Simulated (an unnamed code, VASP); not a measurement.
## Nb8N: VASP beside the unnamed code

```xyz
9
Lattice="7.3527 0.0000 0.0000 -3.6764 6.3676 0.0000 0.0000 0.0000 3.2297" Properties=species:S:1:pos:R:3 pbc="T T T"
Nb    4.6736    0.0000    1.6148
Nb    1.3395    2.3201    1.6148
Nb   -2.3368    4.0475    1.6148
Nb    0.0000    4.2451    0.0000
Nb    3.6764    2.1225    0.0000
Nb    1.7059    0.0000    0.0000
Nb    2.8234    4.8903    0.0000
Nb   -0.8530    1.4774    0.0000
N     0.0000    0.0000    1.6148
```

Change from the starting cell: species swapped into the Lu8Te type (P-62m, No. 189).

Alike in both runs: functional PBE; k mesh 6 × 6 × 12; occupations gaussian, width 0.1 eV; no spin polarisation.

The unnamed code relaxed the structure, and its values are those at the end. VASP's run is a single point on that final structure, the one shown.

```csv
,VASP,unnamed code
version,VASP 6.6.1,unnamed code
potentials or method,"VASP PAW PBE potentials, release 64 (Nb_sv, N)","scalar-relativistic, plane waves, PAW"
plane-wave cutoff (eV),520,420
valence electrons in the cell,109,109
```

```csv
,VASP,unnamed code,unnamed code less VASP
gap on the k mesh at the Fermi level (eV),none,none,-
pressure (GPa),-0.3,0.0,+0.34
```

A gap of «none» marks a metal or a gap that the smearing closes. With one functional, cell and mesh, what is left measures potentials, basis and numerics.

Cost of the runs:

|  | VASP | unnamed code |
| --- | --- | --- |
| wall time | not given | 8.7 min |
| run on | 1 core | 1 thread |
| processor | Intel Xeon Platinum 8259CL (Skylake/Cascade Lake) | Intel Xeon at 2.5 GHz (Skylake/Cascade Lake) |
| launch command | `mpirun -np 1 vasp_std > vasp.out` | `dft run input.yaml --threads 1 --pin off --max-ram 2560MiB --backend cpu --events-out ev --progress --plain --runs-dir out` |

Each run was timed once on a shared host, so it is rough. The unnamed code's time covers its whole relaxation, of 6 steps. The unnamed code was a development build. These times show the scale of the cost.
